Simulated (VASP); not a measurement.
# Fe (P6_3/mmc) in VASP: further runs, part 2 of 2

VASP 6.6.1.

## Step 4: Single point, PBEsol

This run uses another cell than the first one, of the same volume but with other edges.

INCAR

```
SYSTEM = Fe
PREC = Accurate
ENCUT = 520
EDIFF = 1E-7
ISMEAR = 0
SIGMA = 0.15
LREAL = .False.
LASPH = .True.
NELM = 80
ALGO = Fast
ISIF = 2
LWAVE = .False.
LCHARG = .False.
GGA = PS
NBANDS = 15
```

KPOINTS

```
regular mesh
0
Gamma
  24 24 14
  0 0 0
```

POSCAR

```
Fe
1.0
    2.6221167714      0.0000000000      0.0000000000
   -1.3110583857      2.2708197357      0.0000000000
    0.0000000000      0.0000000000      3.3108787596
Fe
2
Direct
    0.3333333333      0.6666666667      0.2500000000
    0.6666666667      0.3333333333      0.7500000000
```

Potentials or basis: VASP PAW PBE potentials, release 64 (Fe).

Launch:

```bash
$ cat potpaw_PBE.64/Fe/POTCAR > POTCAR
$ mpirun -np 1 vasp_std > vasp.out
```

OUTCAR:

```text
SYSTEM = Fe
   PREC = Accurate
   ENCUT = 520
   EDIFF = 1E-7
   ISMEAR = 0
   LREAL = .False.
   LASPH = .True.
   NELM = 80
   ISIF = 2
   GGA = PS

 ion  position               nearest neighbor table
   1  0.333  0.667  0.250-   2 2.24   2 2.24   2 2.24   2 2.24   2 2.24   2 2.24
   2  0.667  0.333  0.750-   1 2.24   1 2.24   1 2.24   1 2.24   1 2.24   1 2.24

  LATTYP: Found a hexagonal cell.
 ALAT       =     2.6221167714
 C/A-ratio  =     1.2626740333

  Lattice vectors:

[... 624 lines left out ...]

  FORCE on cell =-STRESS in cart. coord.  units (eV):
  Direction    XX          YY          ZZ          XY          YZ          ZX
  --------------------------------------------------------------------------------------
  -------------------------------------------------------------------------------------
  Total       -1.3575045     -1.3575045      7.6372712      0.0000000     -0.0000000     -0.0000000
  in kB     -110.3249934   -110.3249934    620.6843950      0.0000000     -0.0000000     -0.0000000
  external PRESSURE =     133.3448027 kB  Pullay stress =       0.0000000 kB

 VOLUME and BASIS-vectors are now :
 -----------------------------------------------------------------------------
  energy-cutoff  :      520.00
  volume of cell :       19.71
      direct lattice vectors                 reciprocal lattice vectors
     2.622116771  0.000000000  0.000000000     0.381371269  0.220184805  0.000000000
    -1.311058386  2.270819736  0.000000000     0.000000000  0.440369609  0.000000000
     0.000000000  0.000000000  3.310878760     0.000000000  0.000000000  0.302034618

 POSITION                                       TOTAL-FORCE (eV/Angst)
 -----------------------------------------------------------------------------------
     -0.00000      1.51388      0.82772         0.000000      0.000000      0.000000
      1.31106      0.75694      2.48316         0.000000     -0.000000      0.000000
 -----------------------------------------------------------------------------------
    total drift:                               -0.000000      0.000000     -0.000000

  FREE ENERGIE OF THE ION-ELECTRON SYSTEM (eV)
  ---------------------------------------------------
  free  energy   TOTEN  =       -17.0743579082 eV

  energy  without entropy=      -17.0459483188  energy(sigma->0) =      -17.06015311
```

Run time: 75 s. Hardware: 1 thread of AMD EPYC 9R45 (Zen 5), shared host; peak memory 0.2 GiB.

What came out:

```
Free energy            : -17.0744 eV
Pressure               : 13.3 GPa
Band gap on the k mesh : zero (band 8 reaches 8.13 eV, above the bottom of band 9 at 6.69 eV)
```

Caveat: the PAW data sets were made with another functional, which shifts forces and pressure a little; the run has no spin polarisation.

## Step 5: Single point, PBEsol

This run uses another cell than the first one, of the same volume but with other edges.

INCAR

```
SYSTEM = Fe
  PREC = Accurate
  ENCUT = 520
  EDIFF = 1E-6
  ISMEAR = 0
  SIGMA = 0.15
  LREAL = .False.
  LASPH = .True.
  NELM = 80
  ALGO = Fast
  ISIF = 2
  LWAVE = .False.
  LCHARG = .False.
  GGA = PS
  NBANDS = 15
```

KPOINTS is that of step 4.

POSCAR

```
Fe
1.0
    2.2303220253      0.0000000000      0.0000000000
   -1.1151610127      1.9315155325      0.0000000000
    0.0000000000      0.0000000000      4.5762757743
Fe
2
Direct
    0.3333333333      0.6666666667      0.2500000000
    0.6666666667      0.3333333333      0.7500000000
```

Potentials or basis: VASP PAW PBE potentials, release 64 (Fe).

Launch:

```bash
$ cat potpaw_PBE.64/Fe/POTCAR > POTCAR
$ mpirun -np 1 vasp_std > vasp.out
```

OUTCAR:

```text
SYSTEM = Fe
   PREC = Accurate
   ENCUT = 520
   EDIFF = 1E-6
   ISMEAR = 0
   LREAL = .False.
   LASPH = .True.
   NELM = 80
   ISIF = 2
   GGA = PS

 ion  position               nearest neighbor table
   1  0.333  0.667  0.250-   2 2.63   2 2.63   2 2.63   2 2.63   2 2.63   2 2.63
   2  0.667  0.333  0.750-   1 2.63   1 2.63   1 2.63   1 2.63   1 2.63   1 2.63

  LATTYP: Found a hexagonal cell.
 ALAT       =     2.2303220253
 C/A-ratio  =     2.0518453041

  Lattice vectors:

 A1 = (   2.2303220253,   0.0000000000,   0.0000000000)
 A2 = (  -1.1151610127,   1.9315155325,   0.0000000000)
 A3 = (   0.0000000000,   0.0000000000,   4.5762757743)

Analysis of symmetry for initial positions (statically):
=====================================================================
 Subroutine PRICEL returns:
 Original cell was already a primitive cell.

 Routine SETGRP: Setting up the symmetry group for a
 hexagonal supercell.

 Subroutine GETGRP returns: Found 24 space group operations
 (whereof 12 operations were pure point group operations)
 out of a pool of 24 trial point group operations.

The static configuration has the point symmetry D_3d.
[... 181 lines left out ...]
      8       5.6640      2.00000
      9       7.5463      0.00357
     10       7.5463      0.00357
     11       8.1068      0.00000
     12       8.1068      0.00000
     13      12.6593      0.00000
     14      25.9145      0.00000
[... 401 lines left out ...]
      2       2.2897      2.00000
      3       2.6216      2.00000
      4       4.5206      2.00000
      5       5.5865      2.00000
      6       6.1923      2.00000
      7       6.4242      2.00000
      8       7.8087      0.00000
      9       8.8659      0.00000
     10       8.9529      0.00000
     11      10.4919      0.00000
     12      13.0180      0.00000
     13      17.0470      0.00000
     14      19.0855      0.00000
     15      20.6218      0.00000

 [... further k-points ...]

------------------------ aborting loop because EDIFF is reached ----------------------------------------

  FORCE on cell =-STRESS in cart. coord.  units (eV):
  Direction    XX          YY          ZZ          XY          YZ          ZX
  --------------------------------------------------------------------------------------
  -------------------------------------------------------------------------------------
  Total        6.5785740      6.5785740     -5.6974877     -0.0000000     -0.0000000     -0.0000000
  in kB      534.6436102    534.6436102   -463.0373384     -0.0000000     -0.0000000     -0.0000000
  external PRESSURE =     202.0832940 kB  Pullay stress =       0.0000000 kB

 VOLUME and BASIS-vectors are now :
 -----------------------------------------------------------------------------
  energy-cutoff  :      520.00
  volume of cell :       19.71
      direct lattice vectors                 reciprocal lattice vectors
     2.230322025  0.000000000  0.000000000     0.448365747  0.258864085  0.000000000
    -1.115161013  1.931515532  0.000000000     0.000000000  0.517728169  0.000000000
     0.000000000  0.000000000  4.576275774     0.000000000  0.000000000  0.218518299

 POSITION                                       TOTAL-FORCE (eV/Angst)
 -----------------------------------------------------------------------------------
     -0.00000      1.28768      1.14407         0.000000     -0.000000      0.000000
      1.11516      0.64384      3.43221         0.000000      0.000000      0.000000
 -----------------------------------------------------------------------------------
    total drift:                                0.000000     -0.000000     -0.000000

  FREE ENERGIE OF THE ION-ELECTRON SYSTEM (eV)
  ---------------------------------------------------
  free  energy   TOTEN  =       -16.6780638167 eV

  energy  without entropy=      -16.6347519300  energy(sigma->0) =      -16.65640787
```

OSZICAR:

```text
N       E                     dE             d eps       ncg     rms          rms(c)
DAV:   1     0.757841617919E+02    0.75784E+02   -0.72956E+03 15072   0.145E+03
DAV:   2    -0.175965383422E+02   -0.93381E+02   -0.83580E+02 14647   0.245E+02
DAV:   3    -0.195890801667E+02   -0.19925E+01   -0.18973E+01 17755   0.515E+01
DAV:   4    -0.196014164723E+02   -0.12336E-01   -0.12334E-01 17608   0.348E+00
DAV:   5    -0.196015819727E+02   -0.16550E-03   -0.16550E-03 18392   0.401E-01    0.193E+01
RMM:   6    -0.168419066662E+02    0.27597E+01   -0.10422E+01 15964   0.481E+01    0.273E+00
RMM:   7    -0.167166028843E+02    0.12530E+00   -0.84850E-01 16155   0.155E+01    0.194E+00
RMM:   8    -0.166857925381E+02    0.30810E-01   -0.11527E-01 16791   0.252E+00    0.485E-01
RMM:   9    -0.166780487037E+02    0.77438E-02   -0.25801E-02 16242   0.269E+00    0.274E-01
RMM:  10    -0.166781862908E+02   -0.13759E-03   -0.60600E-03 16866   0.633E-01    0.130E-01
RMM:  11    -0.166780359006E+02    0.15039E-03   -0.16456E-03 16501   0.683E-01    0.306E-02
RMM:  12    -0.166780609980E+02   -0.25097E-04   -0.22049E-04 16561   0.126E-01    0.139E-02
RMM:  13    -0.166780632522E+02   -0.22541E-05   -0.14221E-05 16255   0.449E-02    0.448E-03
RMM:  14    -0.166780638167E+02   -0.56449E-06   -0.42640E-06 12715   0.213E-02
   1 F= -.16678064E+02 E0= -.16656408E+02  d E =-.433119E-01
```

Wall time 68 s (1 thread of AMD EPYC 9R45 (Zen 5), shared host); peak memory 0.21 GiB.

What came out:

```
Free energy            : -16.6781 eV
Pressure               : 20.2 GPa
Band gap on the k mesh : zero (band 8 reaches 7.90 eV, above the bottom of band 9 at 6.64 eV)
```

Stress tensor (GPa, compression positive):
```
 53.46   0.00   0.00
  0.00  53.46   0.00
  0.00   0.00 -46.30
```

Levels at points of the mesh, in eV from the Fermi level:
```
           k point  band 4  band 5  band 6  band 7  band 8  band 9  band 10  band 11  band 12  band 13
(0.00, 0.00, 0.00)   -2.27   -1.73   -1.73   -1.57   -1.57    0.31     0.31     0.87     0.87     5.42
(0.50, 0.00, 0.00)   -2.74   -1.61   -1.00   -0.77    0.62    1.82     1.86     3.17     5.50     9.85
(0.00, 0.00, 0.50)   -3.43   -1.68   -1.68   -1.68   -1.68    0.62     0.62     0.62     0.62    11.30
(0.50, 0.00, 0.50)   -4.05   -0.12   -0.12    0.16    0.16    1.84     1.84     2.82     2.82    10.33
```

Caveat: the PAW data sets were made with another functional, which shifts forces and pressure a little; the run has no spin polarisation. Spin polarisation is off, so any magnetic state and its effect on volume and gap are missing.

## Step 6: Overview

| cell | further INCAR settings | gap on the mesh (eV) | pressure (GPa) |
| --- | --- | --- | --- |
| a = 2.468, b = 2.468, c = 3.739 Å, angles 90.0, 90.0, 120.0°, 2 atoms | ALGO = Fast; EDIFF = 1e-06; NBANDS = 15 | none | -0.7 |
| a = 2.395, b = 2.395, c = 3.969 Å, angles 90.0, 90.0, 120.0°, 2 atoms | ALGO = Fast; EDIFF = 1e-07; NBANDS = 15 | none | -1.3 |
| a = 2.622, b = 2.622, c = 3.311 Å, angles 90.0, 90.0, 120.0°, 2 atoms | ALGO = Fast; EDIFF = 1e-07; NBANDS = 15 | none | 13.3 |
| a = 2.230, b = 2.230, c = 4.576 Å, angles 90.0, 90.0, 120.0°, 2 atoms | ALGO = Fast; EDIFF = 1e-06; NBANDS = 15 | none | 20.2 |

Alike in all rows: task single point; level PBEsol; potentials or basis VASP PAW PBE potentials, release 64 (Fe); no spin polarisation; k mesh 24 × 24 × 14; cutoff (eV) 520; smearing gaussian 0.15 eV.

Caveats: the PAW data sets were made with another functional, which shifts forces and pressure a little; the run has no spin polarisation.

Absolute energies hang on the potentials; compare differences alone.
